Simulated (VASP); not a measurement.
# Tm3BF (Pm-3m) in VASP: further runs

Tm3BF is run at these levels: PBE; tasks: single point, relaxation of cell and atoms.

Everything below comes from runs of VASP 6.6.1. Logs are shortened: lines on timing, memory, paths and dates and some standing lists are left out, and cuts for length are marked.

**1. The cell of the first run**

It takes space group Pm-3m (No. 221, cubic). Conventional cell: a = 4.932 Å, b = 4.932 Å, c = 4.932 Å, α = 90.00°, β = 90.00°, γ = 90.00°. Within 3.3 Å of Tm (site symmetry 4/mmm) lie 2 B at 2.47 Å. Within 3.3 Å of Tm (site symmetry 4/mmm) lie 2 B at 2.47 Å. B (site symmetry m-3m) has 6 Tm at 2.47 Å within 3.3 Å. Within 4.6 Å of F (site symmetry m-3m) lie 12 Tm at 3.49 Å and 8 B at 4.27 Å.

**2. Single point, PBE**

Contents of INCAR:

```
PREC = Accurate
ENCUT = 600
EDIFF = 1E-6
ISMEAR = 0
SIGMA = 0.2
LREAL = False
LASPH = True
NELM = 200
ALGO = Normal
ISIF = 2
LWAVE = False
LCHARG = False
GGA = PE
NBANDS = 48
GGA_COMPAT = False
LMAXMIX = 6
```

Contents of KPOINTS:

```
regular mesh
0
Gamma
  4 4 2
```

Contents of POSCAR:

```
Tm3BF
1.0
    4.9319563635      0.0000000000      0.0000000000
    0.0000000000      4.9319563635      0.0000000000
    0.0000000000      0.0000000000      9.8639127270
Tm B F
6 2 2
Direct
    0.0000000000      0.5000000000      0.2500000000
    0.0000000000      0.5000000000      0.7500000000
    0.5000000000      0.0000000000      0.2500000000
    0.5000000000      0.0000000000      0.7500000000
    0.5000000000      0.5000000000      0.0000000000
    0.5000000000      0.5000000000      0.5000000000
    0.5000000000      0.5000000000      0.2500000000
    0.5000000000      0.5000000000      0.7500000000
    0.0000000000      0.0000000000      0.5000000000
    0.0000000000      0.0000000000      0.0000000000
```

Potentials or basis: VASP PAW PBE potentials, release 64 (Tm_3, B, F), 4f in core.

Command:

```sh
cat potpaw_PBE.64/Tm_3/POTCAR potpaw_PBE.64/B/POTCAR potpaw_PBE.64/F/POTCAR > POTCAR
mpirun -np 1 vasp_std > vasp.out
```

OUTCAR:

```text
PREC = Accurate
   ENCUT = 600
   EDIFF = 1E-6
   ISMEAR = 0
   LREAL = False
   LASPH = True
   NELM = 200
   ISIF = 2
   GGA = PE

 ion  position               nearest neighbor table
   1  0.000  0.500  0.250-   7 2.47   7 2.47   6 3.49   3 3.49   3 3.49   3 3.49   5 3.49   6 3.49
                             5 3.49   3 3.49
   2  0.000  0.500  0.750-   8 2.47   8 2.47   6 3.49   4 3.49   4 3.49   4 3.49   5 3.49   6 3.49
                             5 3.49   4 3.49
   3  0.500  0.000  0.250-   7 2.47   7 2.47   6 3.49   1 3.49   1 3.49   5 3.49   6 3.49   5 3.49
                             1 3.49   1 3.49
   4  0.500  0.000  0.750-   8 2.47   8 2.47   6 3.49   2 3.49   2 3.49   5 3.49   6 3.49   5 3.49
                             2 3.49   2 3.49
   5  0.500  0.500  0.000-   7 2.47   8 2.47   3 3.49   4 3.49   1 3.49   2 3.49   3 3.49   4 3.49
                             1 3.49   2 3.49
   6  0.500  0.500  0.500-   7 2.47   8 2.47   3 3.49   4 3.49   1 3.49   2 3.49   3 3.49   4 3.49
                             1 3.49   2 3.49
   7  0.500  0.500  0.250-   1 2.47   3 2.47   5 2.47   6 2.47   3 2.47   1 2.47
   8  0.500  0.500  0.750-   2 2.47   4 2.47   5 2.47   6 2.47   4 2.47   2 2.47
   9  0.000  0.000  0.500-
  10  0.000  0.000  0.000-

  LATTYP: Found a simple tetragonal cell.
 ALAT       =     4.9319563635
 C/A-ratio  =     2.0000000000

  Lattice vectors:

 A1 = (   4.9319563635,   0.0000000000,   0.0000000000)
 A2 = (   0.0000000000,   4.9319563635,   0.0000000000)
 A3 = (   0.0000000000,   0.0000000000,   9.8639127270)

Analysis of symmetry for initial positions (statically):
=====================================================================
 Subroutine PRICEL returns following result:

  LATTYP: Found a simple cubic cell.
 ALAT       =     4.9319563635

  Lattice vectors:

 A1 = (   4.9319563635,   0.0000000000,   0.0000000000)
 A2 = (   0.0000000000,   4.9319563635,   0.0000000000)
 A3 = (   0.0000000000,   0.0000000000,   4.9319563635)

   2 primitive cells build up your supercell.

 Routine SETGRP: Setting up the symmetry group for a
 simple tetragonal supercell.

 Subroutine GETGRP returns: Found 16 space group operations
 (whereof 16 operations were pure point group operations)
 out of a pool of 16 trial point group operations.

The static configuration has the point symmetry D_4h.

Analysis of symmetry for dynamics (positions and initial velocities):
=====================================================================
 Subroutine PRICEL returns following result:

  LATTYP: Found a simple cubic cell.
 ALAT       =     4.9319563635

  Lattice vectors:

 A1 = (   4.9319563635,   0.0000000000,   0.0000000000)
 A2 = (   0.0000000000,   4.9319563635,   0.0000000000)
 A3 = (   0.0000000000,   0.0000000000,   4.9319563635)

   2 primitive cells build up your supercell.

 Routine SETGRP: Setting up the symmetry group for a
 simple tetragonal supercell.

 Subroutine GETGRP returns: Found 16 space group operations
 (whereof 16 operations were pure point group operations)
 out of a pool of 16 trial point group operations.

The dynamic configuration has the point symmetry D_4h.

 Subroutine INISYM returns: Found 16 space group operations
 (whereof 16 operations are pure point group operations),
 and found     2 'primitive' translations

----------------------------------------------------------------------------------------

                                     Primitive cell

  volume of cell :     119.9659

  direct lattice vectors                    reciprocal lattice vectors
     4.931956364  0.000000000  0.000000000     0.202759296  0.000000000  0.000000000
     0.000000000  4.931956364  0.000000000     0.000000000  0.202759296  0.000000000
     0.000000000  0.000000000  4.931956364     0.000000000  0.000000000  0.202759296

  length of vectors
     4.931956364  4.931956364  4.931956364     0.202759296  0.202759296  0.202759296

  position of ions in fractional coordinates (direct lattice)
     0.000000000  0.500000000  0.500000000
     0.500000000  0.000000000  0.500000000
     0.500000000  0.500000000  0.000000000
     0.500000000  0.500000000  0.500000000
     0.000000000  0.000000000  0.000000000

  ion indices of the primitive-cell ions
   primitive index   ion index
                 1           1
                 2           3
                 3           5
                 4           7
                 5           9

----------------------------------------------------------------------------------------

 KPOINTS: regular mesh

Automatic generation of k-mesh.
 Grid dimensions read from file:
 generate k-points for:    4    4    2

 Generating k-lattice:

  Cartesian coordinates                     Fractional coordinates (reciprocal lattice)
     0.050689824  0.000000000  0.000000000     0.250000000  0.000000000  0.000000000
     0.000000000  0.050689824  0.000000000     0.000000000  0.250000000  0.000000000
     0.000000000  0.000000000  0.050689824     0.000000000  0.000000000  0.500000000

  Length of vectors
     0.050689824  0.050689824  0.050689824

  Shift w.r.t. Gamma in fractional coordinates (k-lattice)
     0.000000000  0.000000000  0.000000000

 Subroutine IBZKPT returns following result:
 ===========================================

 Found     12 irreducible k-points:

 Following reciprocal coordinates:
            Coordinates               Weight
  0.000000  0.000000  0.000000      1.000000
  0.250000  0.000000  0.000000      4.000000
  0.500000  0.000000  0.000000      2.000000
  0.250000  0.250000  0.000000      4.000000
  0.500000  0.250000  0.000000      4.000000
  0.500000  0.500000  0.000000      1.000000
  0.000000  0.000000  0.500000      1.000000
  0.250000  0.000000  0.500000      4.000000
  0.500000  0.000000  0.500000      2.000000
  0.250000  0.250000  0.500000      4.000000
  0.500000  0.250000  0.500000      4.000000
  0.500000  0.500000  0.500000      1.000000
   k-points           NKPTS =     12   k-points in BZ     NKDIM =     12   number of bands    NBANDS=     48
   number of dos      NEDOS =    301   number of ions     NIONS =     10
   total plane-waves  NPLWV = 128000
   dimension x,y,z NGX =    40 NGY =   40 NGZ =   80
   dimension x,y,z NGXF=    80 NGYF=   80 NGZF=  160
   ions per type =               6   2   2
   NGX,Y,Z   is equivalent  to a cutoff of  13.48, 13.48, 13.48 a.u.
   NGXF,Y,Z  is equivalent  to a cutoff of  26.97, 26.97, 26.97 a.u.
 SYSTEM =  unknown system
   PREC   = accura    normal or accurate (medium, high low for compatibility)
   ISTART =      0    job   : 0-new  1-cont  2-samecut
   ICHARG =      2    charge: 1-file 2-atom 10-const
   ISPIN  =      1    spin polarized calculation?
   LNONCOLLINEAR =      F non collinear calculations
   LSORBIT =      F    spin-orbit coupling
   LASPH  =      T    aspherical Exc in radial PAW
   ENCUT  =  600.0 eV  44.10 Ry    6.64 a.u.   9.85  9.85 19.70*2*pi/ulx,y,z
   NELM   =    200;   NELMIN=  2; NELMDL= -5     # of ELM steps
   EDIFF  = 0.1E-05   stopping-criterion for ELM
   LREAL  =      F    real-space projection
   EDIFFG = 0.1E-04   stopping-criterion for IOM
   NSW    =      0    number of steps for IOM
   IBRION =     -1    ionic relax: 0-MD 1-quasi-New 2-CG
   NFREE  =      0    steps in history (QN), initial steepest desc. (CG)
   ISIF   =      2    stress and relaxation
   ISYM   =      2    0-nonsym 1-usesym 2-fastsym
   POTIM  = 0.5000    time-step for ionic-motion
   TEBEG  =    0.0;   TEEND  =   0.0 temperature during run
   PSTRESS=    0.0 pullay stress
   NELECT =      74.0000    total number of electrons
   NUPDOWN=      -1.0000    fix difference up-down
   EMIN   =  10.00;   EMAX   =-10.00  energy-range for DOS
   EFERMI =   0.00;   METHOD = LEGACY
   ISMEAR =     0;   SIGMA  =   0.20  broadening in eV -4-tet -1-fermi 0-gaus
   EFERMI_NEDOS =   21; number of points for ismear=-14 and -15
   IALGO  =     38    algorithm
   IMIX   =      4    mixing-type and parameters
     AMIX     =   0.40;   BMIX     =  1.00
     AMIX_MAG =   1.60;   BMIX_MAG =  1.00
  volume/ion in A,a.u.               =      23.99       161.91
  Fermi-wavevector in a.u.,A,eV,Ry     =   1.106088  2.090202 16.645772  1.223430
  Thomas-Fermi vector in A             =   2.242584
   LORBIT       =      0    0 simple, 1 ext, 2 COOP (PROOUT), +10 PAW based schemes
   GGA     = PE    functional components
   LHFCALC =     F    Hartree Fock is set to
   AEXX    =    0.0000 exact exchange contribution
   IVDW    =     0    specifies the selected vdW correction
   LEPSILON=     F    determine dielectric tensor
   LRPA    =     F    only Hartree local field effects (RPA)
 non-spin polarized calculation
 Gauss-broadening in eV      SIGMA  =   0.20
  energy-cutoff  :      600.00
  volume of cell :      239.93
 maximum number of plane-waves:      8044
 NGX is ok and might be reduce to    40
   NGX = 19   NGY = 19   NGZ = 39

 number of electron      73.9999999 magnetization

 Free energy of the ion-electron system (eV)
  ---------------------------------------------------
  ext. energy  EPLUGINS =         0.00000000
  ---------------------------------------------------
  free energy    TOTEN  =       -46.97477301 eV

  energy without entropy =      -46.77837877  energy(sigma->0) =      -46.87657589

 E-fermi :   2.4249     XC(G=0):  -9.3709

 val. band max:        2.3082582354   @ k =   0.5000   0.2500   0.5000
 cond. band min:       2.4283583684   @ k =   0.5000   0.5000   0.5000
 fundamental gap:      0.1201001330
 Fermi energy:         2.4249372862

 k-point     1 :       0.0000    0.0000    0.0000
  band No.  band energies     occupation
      1     -23.4600      2.00000
      2     -23.4600      2.00000
      3     -23.4600      2.00000
      4     -23.3946      2.00000
      5     -23.3946      2.00000
      6     -23.3861      2.00000
[... 40 lines left out ...]
     47       4.4342      0.00000
     48       4.9412      0.00000
[... 559 lines left out ...]
     47       4.4024      0.00000
     48       4.4078      0.00000

------------------------ aborting loop because EDIFF is reached ----------------------------------------

  FORCE on cell =-STRESS in cart. coord.  units (eV):
  Direction    XX          YY          ZZ          XY          YZ          ZX
  --------------------------------------------------------------------------------------
  -------------------------------------------------------------------------------------
  Total        0.8617353      0.8617353      0.8612713      0.0000000      0.0000000      0.0000000
  in kB        5.7543570      5.7543570      5.7512584      0.0000000      0.0000000      0.0000000
  external PRESSURE =       5.7533241 kB  Pullay stress =       0.0000000 kB

 VOLUME and BASIS-vectors are now :
 -----------------------------------------------------------------------------
  energy-cutoff  :      600.00
  volume of cell :      239.93
      direct lattice vectors                 reciprocal lattice vectors
     4.931956364  0.000000000  0.000000000     0.202759296  0.000000000  0.000000000
     0.000000000  4.931956364  0.000000000     0.000000000  0.202759296  0.000000000
     0.000000000  0.000000000  9.863912727     0.000000000  0.000000000  0.101379648

 POSITION                                       TOTAL-FORCE (eV/Angst)
 -----------------------------------------------------------------------------------
      0.00000      2.46598      2.46598        -0.000000      0.000000      0.000000
      0.00000      2.46598      7.39793         0.000000      0.000000     -0.000000
      2.46598      0.00000      2.46598         0.000000     -0.000000      0.000000
      2.46598      0.00000      7.39793        -0.000000     -0.000000     -0.000000
      2.46598      2.46598      0.00000        -0.000000     -0.000000     -0.000000
      2.46598      2.46598      4.93196         0.000000      0.000000     -0.000000
      2.46598      2.46598      2.46598        -0.000000     -0.000000     -0.000000
      2.46598      2.46598      7.39793        -0.000000     -0.000000     -0.000000
      0.00000      0.00000      4.93196        -0.000000     -0.000000     -0.000000
      0.00000      0.00000      0.00000        -0.000000     -0.000000     -0.000000
 -----------------------------------------------------------------------------------
    total drift:                               -0.000000      0.000000     -0.000000

  FREE ENERGIE OF THE ION-ELECTRON SYSTEM (eV)
  ---------------------------------------------------
  free  energy   TOTEN  =       -46.9747730117 eV

  energy  without entropy=      -46.7783787715  energy(sigma->0) =      -46.87657589
```

Run time: 1.8 min. Hardware: 1 thread of Intel Xeon 6975P-C (Granite Rapids), shared host; peak memory 0.43 GiB.

What came out:

- Free energy: -46.9748 eV
- Pressure: 0.6 GPa
- Band gap on the k mesh: zero (bands 37 and 38 overlap by 1.32 eV)

Caveat: spin-orbit coupling is left out, which moves the levels of the heavy elements; the 4f electrons are frozen in the core, so they carry no moment and show no levels; the run has no spin polarisation. Spin polarisation is off, so any magnetic state and its effect on volume and gap are missing.

[end of part 1 of 2]
